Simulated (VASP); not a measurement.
# MoS2: single point with PBE

MoS2:

```xyz
3
Lattice="1.5815 0.9131 6.1233 -1.5815 0.9131 6.1233 0.0000 -1.8262 6.1233" Properties=species:S:1:pos:R:3 pbc="T T T"
Mo    0.0000    0.0000    0.0000
S     0.0000    0.0000   13.7481
S     0.0000    0.0000   10.7446
```

| Quantity | Value |
| --- | --- |
| Program | VASP 6.6.1 |
| Task | single point |
| Functional | PBE |
| Potentials or basis | VASP PAW PBE potentials, release 64 (Mo_sv, S) |
| Cutoff | 520 eV |
| k mesh | 10 × 10 × 10 |
| Occupations | gaussian, width 0.01 eV |
| Spin | no spin polarisation |
| Dipole correction | no |
| Further INCAR settings | ALGO = Normal; EDIFF = 1e-07; NBANDS = 20 |

```
Pressure               : 9.1 GPa
Largest force          : 1.273 eV/Å
Band gap on the k mesh : 0.82 eV (least direct gap 1.92 eV)
```

Forces on the atoms (eV/Å):
```
Mo   0.000  0.000 -0.003
S    0.000  0.000  1.273
S    0.000  0.000 -1.270
```

Stress tensor (GPa, compression positive):
```
 6.79  0.00  0.00
 0.00  6.79  0.00
 0.00  0.00 13.72
```

Levels at points of the mesh, in eV from the valence-band top:
```csv
k point,band 9,band 10,band 11,band 12,band 13,band 14,band 15,band 16,band 17,band 18
"(0.00, 0.00, 0.00)",-3.85,-2.65,-2.65,-1.33,-1.16,1.91,1.91,2.42,2.42,5.30
"(0.50, 0.00, 0.00)",-5.29,-4.37,-2.41,-1.95,-1.62,1.40,1.89,3.43,3.55,5.19
"(0.50, 0.50, 0.00)",-5.02,-4.30,-2.95,-2.10,-1.47,1.35,1.99,2.98,3.94,5.92
"(0.50, 0.50, 0.50)",-3.86,-3.48,-2.63,-2.63,0.00,1.99,1.99,2.30,2.30,5.34
```

Run time: 4 min on 1 thread of Intel(R) Xeon(R) Platinum 8488C (Sapphire Rapids) (shared host), peak memory 0.38 GiB.

Caveat: the stress differs along the axes, from 7 to 14 GPa; forces of over 1 eV/Å act on the atoms, so gaps and moduli don't describe the material at rest. A k mesh can miss the band edges.
